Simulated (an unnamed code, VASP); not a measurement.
# One calculation of LiF, two programs

Contents of POSCAR:

```
LiF
1.0
    0.0000000000      2.1197350000      2.0140000000
    2.1197350000      0.0000000000      2.0140000000
    2.1197350000      2.1197350000      0.0000000000
Li F
1 1
Direct
    0.0000000000      0.0000000000      0.0000000000
    0.5000000000      0.5000000000      0.5000000000
```

File INCAR.step1:

```
SYSTEM = LiF
PREC = Accurate
ENCUT = 1490
ISMEAR = 0
SIGMA = 0.05
LREAL = .FALSE.
LASPH = .TRUE.
NELM = 120
NBANDS = 12
GGA = PE
ALGO = Normal
EDIFF = 1E-5
LWAVE = .TRUE.
LCHARG = .FALSE.
GGA_COMPAT = .FALSE.
```

Contents of INCAR.step2:

```
SYSTEM = LiF
PREC = Accurate
ENCUT = 1490
EDIFF = 1E-6
ISMEAR = 0
SIGMA = 0.05
LREAL = .FALSE.
LASPH = .TRUE.
NELM = 120
ALGO = Normal
ISIF = 2
LWAVE = .FALSE.
LCHARG = .TRUE.
METAGGA = R2SCAN
LMIXTAU = .TRUE.
LELF = .TRUE.
LVHAR = .TRUE.
NBANDS = 12
ISTART = 1
GGA_COMPAT = .FALSE.
```

Contents of KPOINTS:

```
Automatic mesh
0
G
  10 10 10
  0 0 0
```

Input for the unnamed code:

```yaml
crystal:
  lattice:
    - [0.0, 2.119735, 2.014]
    - [2.119735, 0.0, 2.014]
    - [2.119735, 2.119735, 0.0]
  atoms:
    - { symbol: Li, position: [0.0, 0.0, 0.0] }
    - { symbol: F, position: [0.5, 0.5, 0.5] }
basis:
  ecutwfc: 500
kpoints:
  mp_grid: { grid: [10, 10, 10] }
hamiltonian:
  xc: r2scan
scf:
  occupations: { method: gaussian, width: 0.05 }
output:
  forces: true
  stress: true
  eigenvalues: true
```

Change from the starting cell: strain +0.0525 x Voigt [1, 1, 0, 0, 0, 0], atoms carried along.

Alike in both runs: task single point; functional r2SCAN; k mesh 10 × 10 × 10; occupations gaussian, width 0.05 eV; no spin polarisation.

```csv
,VASP,unnamed code
version,VASP 6.6.1,unnamed code
potentials or method,"VASP PAW PBE potentials, release 64 (Li_sv, F_h)","scalar-relativistic, plane waves, PAW"
plane-wave cutoff (eV),1490,500
valence electrons in the cell,10,10
```

|  | VASP | unnamed code | unnamed code less VASP |
| --- | --- | --- | --- |
| gap on the k mesh at the Fermi level (eV) | 9.28 | 9.12 | -0.158 |
| least direct gap on the mesh (eV) | 9.28 | 9.12 | -0.158 |
| pressure (GPa) | -8.4 | -7.4 | +1.04 |
| traceless stress, the component that is largest in VASP (GPa) | 1.34 | 1.36 | +0.025 |

VASP's potentials were made for PBE, not for r2SCAN.

How long it took:

- unnamed code: 4.5 s of wall time on 1 thread (processor not recorded), started by `dft run input.yaml --threads 1 --pin off --max-ram 1228MiB --backend cpu --events-out ev --progress --plain --runs-dir out`.

Each run was timed once on a host shared with other jobs, which can slow it. A run may also have computed things that aren't shown. The unnamed code was a development build.
